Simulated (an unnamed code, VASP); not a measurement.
## Two plane-wave programs on ZrB

```
Zr B
1.0
     3.59406    0.00000    0.00000
    -1.79703    3.11255    0.00000
     0.00000    0.00000    5.28790
Zr B
2 2
Direct
  0.00000 0.00000 0.00000
  0.33333 0.66667 0.50000
  0.66667 0.33333 0.25000
  0.66667 0.33333 0.75000
```

Alike in both runs: functional r2SCAN; k mesh 12 × 12 × 6; occupations gaussian, width 0.1 eV; no spin polarisation.

The unnamed code relaxed the structure, and its values are those at the end. VASP's run is a single point on that final structure, the one shown.

|  | VASP | unnamed code |
| --- | --- | --- |
| version | VASP 6.6.1 | unnamed code |
| potentials or method | VASP PAW PBE potentials, release 64 (Zr_sv, B) | scalar-relativistic, plane waves, PAW |
| plane-wave cutoff (eV) | 520 | 500 |
| valence electrons in the cell | 30 | 30 |

```tsv
	VASP	unnamed code	unnamed code less VASP
gap on the k mesh at the Fermi level (eV)	none	none	-
pressure (GPa)	0.1	0.0	-0.05
```

VASP's potentials were made for PBE, not for r2SCAN. A gap of «none» marks a metal or a gap that the smearing closes.

Time and hardware:

- unnamed code: 59 s of wall time on 1 thread of an Intel Xeon Platinum 8488C (Sapphire Rapids), started by `dft run input.yaml --threads 1 --pin off --max-ram 2560MiB --backend cpu --events-out ev --progress --plain --runs-dir out`.

Each time is that of a single run on a shared host, so it is rough. The unnamed code's time covers its whole relaxation, of 6 steps. The unnamed code was a development build. These times show the scale of the cost.
